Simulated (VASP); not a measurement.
# K (Im-3m) in VASP: relaxation of volume and atoms at fixed shape with PBEsol

Aim: the relaxation of volume and atoms at fixed shape of K with PBEsol.

Everything below comes from runs of VASP 6.6.1. Logs are shortened: lines on timing, memory, paths and dates and some standing lists are left out, and cuts for length are marked.

### Step 1. The cell of the first run

It takes space group Im-3m (No. 229, cubic). Conventional cell: a = 5.225 Å, b = 5.225 Å, c = 5.225 Å, α = 90.00°, β = 90.00°, γ = 90.00°.

### Step 2. Relaxation of volume and atoms at fixed shape, PBEsol

The input, INCAR:

```
SYSTEM = K
ALGO = Normal
EDIFF = 1E-7
EDIFFG = -0.02
ENCUT = 500
GGA = PS
GGA_COMPAT = .False.
IBRION = 2
ISIF = 8
ISMEAR = 1
LASPH = .True.
LCHARG = .False.
LREAL = .False.
LWAVE = .False.
NELM = 120
NELMIN = 4
NSW = 80
PREC = Accurate
SIGMA = 0.05
```

The input, KPOINTS:

```
k-points
0
Gamma
  13 13 13
  0 0 0
```

The input, POSCAR:

```
K
1.0
   -2.6125000000      2.6125000000      2.6125000000
    2.6125000000     -2.6125000000      2.6125000000
    2.6125000000      2.6125000000     -2.6125000000
K
1
Direct
    0.0000000000      0.0000000000      0.0000000000
```

Potentials or basis: VASP PAW PBE potentials, release 64 (K_sv).

The run is started by

```console
$ cat potpaw_PBE.64/K_sv/POTCAR > POTCAR
$ mpirun -np 1 vasp_std > vasp.out
```

OUTCAR:

```text
SYSTEM = K
   EDIFF = 1E-7
   EDIFFG = -0.02
   ENCUT = 500
   GGA = PS
   IBRION = 2
   ISIF = 8
   ISMEAR = 1
   LASPH = .True.
   LREAL = .False.
   NELM = 120
   NELMIN = 4
   NSW = 80
   PREC = Accurate

 ion  position               nearest neighbor table
   1  0.000  0.000  0.000-

  LATTYP: Found a body centered cubic cell.
 ALAT       =     5.2250000000

  Lattice vectors:

 A1 = (  -2.6125000000,   2.6125000000,   2.6125000000)
 A2 = (   2.6125000000,  -2.6125000000,   2.6125000000)
 A3 = (   2.6125000000,   2.6125000000,  -2.6125000000)

Analysis of symmetry for initial positions (statically):
=====================================================================
 Subroutine PRICEL returns:
 Original cell was already a primitive cell.

 Routine SETGRP: Setting up the symmetry group for a
 body centered cubic supercell.

 Subroutine GETGRP returns: Found 48 space group operations
 (whereof 48 operations were pure point group operations)
 out of a pool of 48 trial point group operations.

The static configuration has the point symmetry O_h .

Analysis of symmetry for dynamics (positions and initial velocities):
=====================================================================
 Subroutine PRICEL returns:
 Original cell was already a primitive cell.

 Routine SETGRP: Setting up the symmetry group for a
 body centered cubic supercell.

 Subroutine GETGRP returns: Found 48 space group operations
 (whereof 48 operations were pure point group operations)
 out of a pool of 48 trial point group operations.

The dynamic configuration has the point symmetry O_h .

 Subroutine INISYM returns: Found 48 space group operations
 (whereof 48 operations are pure point group operations),
 and found     1 'primitive' translations

----------------------------------------------------------------------------------------

                                     Primitive cell

  volume of cell :      71.3229

  direct lattice vectors                    reciprocal lattice vectors
    -2.612500000  2.612500000  2.612500000     0.000000000  0.191387560  0.191387560
     2.612500000 -2.612500000  2.612500000     0.191387560  0.000000000  0.191387560
     2.612500000  2.612500000 -2.612500000     0.191387560  0.191387560  0.000000000

  length of vectors
     4.524982735  4.524982735  4.524982735     0.270662883  0.270662883  0.270662883

  position of ions in fractional coordinates (direct lattice)
     0.000000000  0.000000000  0.000000000

  ion indices of the primitive-cell ions
   primitive index   ion index
                 1           1

----------------------------------------------------------------------------------------

 KPOINTS: k-points

Automatic generation of k-mesh.
 Grid dimensions read from file:
 generate k-points for:   13   13   13

 Generating k-lattice:

  Cartesian coordinates                     Fractional coordinates (reciprocal lattice)
     0.000000000  0.014722120  0.014722120     0.076923077  0.000000000  0.000000000
     0.014722120  0.000000000  0.014722120     0.000000000  0.076923077  0.000000000
     0.014722120  0.014722120  0.000000000     0.000000000  0.000000000  0.076923077

  Length of vectors
     0.020820222  0.020820222  0.020820222

  Shift w.r.t. Gamma in fractional coordinates (k-lattice)
     0.000000000  0.000000000  0.000000000

 Subroutine IBZKPT returns following result:
 ===========================================

 Found     84 irreducible k-points:

 Following reciprocal coordinates:
            Coordinates               Weight
  0.000000  0.000000  0.000000      1.000000
  0.076923  0.000000  0.000000     12.000000
  0.153846  0.000000  0.000000     12.000000
  0.230769  0.000000  0.000000     12.000000
  0.307692  0.000000  0.000000     12.000000
  0.384615  0.000000  0.000000     12.000000
[... 16 lines left out ...]
  0.153846  0.076923  0.076923     24.000000
  0.230769  0.076923  0.076923     24.000000
 [... further k-points ...]
   k-points           NKPTS =     84   k-points in BZ     NKDIM =     84   number of bands    NBANDS=      8
   number of dos      NEDOS =    301   number of ions     NIONS =      1
   total plane-waves  NPLWV =  46656
   dimension x,y,z NGX =    36 NGY =   36 NGZ =   36
   dimension x,y,z NGXF=    72 NGYF=   72 NGZF=   72
   ions per type =               1
   NGX,Y,Z   is equivalent  to a cutoff of  13.23, 13.23, 13.23 a.u.
   NGXF,Y,Z  is equivalent  to a cutoff of  26.45, 26.45, 26.45 a.u.
 SYSTEM =  K
   PREC   = accura    normal or accurate (medium, high low for compatibility)
   ISTART =      0    job   : 0-new  1-cont  2-samecut
   ICHARG =      2    charge: 1-file 2-atom 10-const
   ISPIN  =      1    spin polarized calculation?
   LNONCOLLINEAR =      F non collinear calculations
   LSORBIT =      F    spin-orbit coupling
   LASPH  =      T    aspherical Exc in radial PAW
   ENCUT  =  500.0 eV  36.75 Ry    6.06 a.u.   8.25  8.25  8.25*2*pi/ulx,y,z
   NELM   =    120;   NELMIN=  4; NELMDL= -5     # of ELM steps
   EDIFF  = 0.1E-06   stopping-criterion for ELM
   LREAL  =      F    real-space projection
   EDIFFG = -.2E-01   stopping-criterion for IOM
   NSW    =     80    number of steps for IOM
   IBRION =      2    ionic relax: 0-MD 1-quasi-New 2-CG
   NFREE  =      1    steps in history (QN), initial steepest desc. (CG)
   ISIF   =      8    stress and relaxation
   ISYM   =      2    0-nonsym 1-usesym 2-fastsym
   POTIM  = 0.5000    time-step for ionic-motion
   TEBEG  =    0.0;   TEEND  =   0.0 temperature during run
   PSTRESS=    0.0 pullay stress
   NELECT =       9.0000    total number of electrons
   NUPDOWN=      -1.0000    fix difference up-down
   EMIN   =  10.00;   EMAX   =-10.00  energy-range for DOS
   EFERMI =   0.00;   METHOD = LEGACY
   ISMEAR =     1;   SIGMA  =   0.05  broadening in eV -4-tet -1-fermi 0-gaus
   EFERMI_NEDOS =   21; number of points for ismear=-14 and -15
   IALGO  =     38    algorithm
   IMIX   =      4    mixing-type and parameters
     AMIX     =   0.40;   BMIX     =  1.00
     AMIX_MAG =   1.60;   BMIX_MAG =  1.00
  volume/ion in A,a.u.               =      71.32       481.31
  Fermi-wavevector in a.u.,A,eV,Ry     =   0.821131  1.551714  9.173822  0.674257
  Thomas-Fermi vector in A             =   1.932236
   LORBIT       =      0    0 simple, 1 ext, 2 COOP (PROOUT), +10 PAW based schemes
   GGA     = PS    functional components
   LHFCALC =     F    Hartree Fock is set to
   AEXX    =    0.0000 exact exchange contribution
   IVDW    =     0    specifies the selected vdW correction
   LEPSILON=     F    determine dielectric tensor
   LRPA    =     F    only Hartree local field effects (RPA)
 conjugate gradient relaxation of ions
 non-spin polarized calculation
 Methfessel and Paxton  Order N= 1 SIGMA  =   0.05
  energy-cutoff  :      500.00
  volume of cell :       71.32
 maximum number of plane-waves:      1865
 NGX is ok and might be reduce to    36

 number of electron       9.0000000 magnetization

 Free energy of the ion-electron system (eV)
  ---------------------------------------------------
  ext. energy  EPLUGINS =         0.00000000
  ---------------------------------------------------
  free energy    TOTEN  =        -1.13273244 eV

  energy without entropy =       -1.13233600  energy(sigma->0) =       -1.13260029

 E-fermi :  -0.0680     XC(G=0):  -5.7734

 val. band max:       -0.1268339414   @ k =  -0.3077   0.3077   0.3077
 cond. band min:      -0.0655560032   @ k =  -0.3077   0.3846   0.2308
 fundamental gap:      0.0612779382
 Fermi energy:        -0.0679501176

 k-point     1 :       0.0000    0.0000    0.0000
  band No.  band energies     occupation
      1     -32.0747      2.00000
      2     -15.5821      2.00000
      3     -15.5821      2.00000
      4     -15.5821      2.00000
      5      -2.3033      2.00000
      6       4.2249      0.00000
      7       4.2249      0.00000
      8       4.2249      0.00000

 k-point     2 :       0.0769    0.0000    0.0000
  band No.  band energies     occupation
      1     -32.0745      2.00000
      2     -15.5866      2.00000
      3     -15.5836      2.00000
      4     -15.5821      2.00000
      5      -2.2277      2.00000
      6       4.1162      0.00000
      7       4.1253      0.00000
      8       4.2860      0.00000

 k-point     3 :       0.1538    0.0000    0.0000
  band No.  band energies     occupation
      1     -32.0737      2.00000
      2     -15.5989      2.00000
      3     -15.5877      2.00000
      4     -15.5821      2.00000
      5      -2.0039      2.00000
      6       3.6876      0.00000
      7       3.8848      0.00000
      8       4.4675      0.00000

 k-point     4 :       0.2308    0.0000    0.0000
  band No.  band energies     occupation
      1     -32.0726      2.00000
      2     -15.6162      2.00000
      3     -15.5934      2.00000
      4     -15.5821      2.00000
      5      -1.6410      2.00000
      6       3.0326      0.00000
      7       3.6055      0.00000
      8       4.7651      0.00000

 k-point     5 :       0.3077    0.0000    0.0000
  band No.  band energies     occupation
      1     -32.0714      2.00000
      2     -15.6343      2.00000
      3     -15.5995      2.00000
      4     -15.5821      2.00000
      5      -1.1539      2.00000
      6       2.3148      0.00000
      7       3.3576      0.00000
      8       5.0138      0.00000

 k-point     6 :       0.3846    0.0000    0.0000
  band No.  band energies     occupation
      1     -32.0705      2.00000
      2     -15.6492      2.00000
      3     -15.6046      2.00000
      4     -15.5820      2.00000
      5      -0.5639      2.00000
      6       1.5819      0.00000
      7       3.1781      0.00000
      8       4.9554      0.00000

 k-point     7 :       0.4615    0.0000    0.0000
  band No.  band energies     occupation
      1     -32.0699      2.00000
      2     -15.6576      2.00000
      3     -15.6074      2.00000
      4     -15.5820      2.00000
      5       0.0930     -0.00005
      6       0.8582     -0.00000
      7       3.0847      0.00000
      8       4.8562      0.00000
[... 133 lines left out ...]
 k-point    20 :       0.3846    0.2308   -0.0000
  band No.  band energies     occupation
      1     -32.0694      2.00000
      2     -15.6462      2.00000
      3     -15.6214      2.00000
      4     -15.5905      2.00000
      5       0.8348     -0.00000
      6       0.8402     -0.00000
      7       2.1452      0.00000
      8       4.5325      0.00000

 k-point    21 :       0.3077    0.3077    0.0000
  band No.  band energies     occupation
      1     -32.0693      2.00000
      2     -15.6403      2.00000
      3     -15.6285      2.00000
      4     -15.5915      2.00000
      5       0.7848     -0.00000
      6       1.2853      0.00000
      7       1.6965      0.00000
      8       4.5555      0.00000

 k-point    22 :       0.0769    0.0769    0.0769
  band No.  band energies     occupation
      1     -32.0732      2.00000
      2     -15.6076      2.00000
      3     -15.5853      2.00000
      4     -15.5853      2.00000
      5      -1.8572      2.00000
      6       3.5466      0.00000
      7       3.5466      0.00000
      8       4.5786      0.00000

 k-point    23 :       0.1538    0.0769    0.0769
  band No.  band energies     occupation
      1     -32.0723      2.00000
      2     -15.6222      2.00000
      3     -15.5912      2.00000
      4     -15.5856      2.00000
      5      -1.4985      2.00000
      6       2.9839      0.00000
      7       3.2416      0.00000
      8       4.7930      0.00000

 k-point    24 :       0.2308    0.0769    0.0769
  band No.  band energies     occupation
      1     -32.0712      2.00000
      2     -15.6363      2.00000
      3     -15.5988      2.00000
      4     -15.5859      2.00000
      5      -1.0163      2.00000
      6       2.3368      0.00000
      7       2.9973      0.00000
      8       4.9362      0.00000

 [... further k-points ...]

------------------------ aborting loop because EDIFF is reached ----------------------------------------

  FORCE on cell =-STRESS in cart. coord.  units (eV):
  Direction    XX          YY          ZZ          XY          YZ          ZX
  --------------------------------------------------------------------------------------
  -------------------------------------------------------------------------------------
  Total       -0.0155159     -0.0155159     -0.0155159     -0.0000000      0.0000000     -0.0000000
  in kB       -0.3485445     -0.3485445     -0.3485445     -0.0000000      0.0000000     -0.0000000
  external PRESSURE =      -0.3485445 kB  Pullay stress =       0.0000000 kB

 VOLUME and BASIS-vectors are now :
 -----------------------------------------------------------------------------
  energy-cutoff  :      500.00
  volume of cell :       71.32
      direct lattice vectors                 reciprocal lattice vectors
    -2.612500000  2.612500000  2.612500000     0.000000000  0.191387560  0.191387560
     2.612500000 -2.612500000  2.612500000     0.191387560  0.000000000  0.191387560
     2.612500000  2.612500000 -2.612500000     0.191387560  0.191387560  0.000000000

 POSITION                                       TOTAL-FORCE (eV/Angst)
 -----------------------------------------------------------------------------------
      0.00000      0.00000      0.00000         0.000000     -0.000000      0.000000
 -----------------------------------------------------------------------------------
    total drift:                               -0.000000      0.000000      0.000000

  FREE ENERGIE OF THE ION-ELECTRON SYSTEM (eV)
  ---------------------------------------------------
  free  energy   TOTEN  =        -1.1327324355 eV

  energy  without entropy=       -1.1323359959  energy(sigma->0) =       -1.13260029

 reached required accuracy - stopping structural energy minimisation
```

Wall time 71 s (1 thread of Intel Xeon 8259CL, shared host); peak memory 0.22 GiB.

What came out:

```
Free energy             : -1.1327 eV
Pressure after relaxing : 0.0 GPa
Band gap on the k mesh  : zero (an odd number of electrons rules out a gap without spin polarisation)
```

Final structure:
```
K
1.0
    -2.61250    2.61250    2.61250
     2.61250   -2.61250    2.61250
     2.61250    2.61250   -2.61250
K
1
Direct
  0.00000 0.00000 0.00000
```

Caveat: the PAW data sets were made with another functional, which shifts forces and pressure a little.

The gap in the log of VASP goes by the Fermi energy; the results here count the filled bands.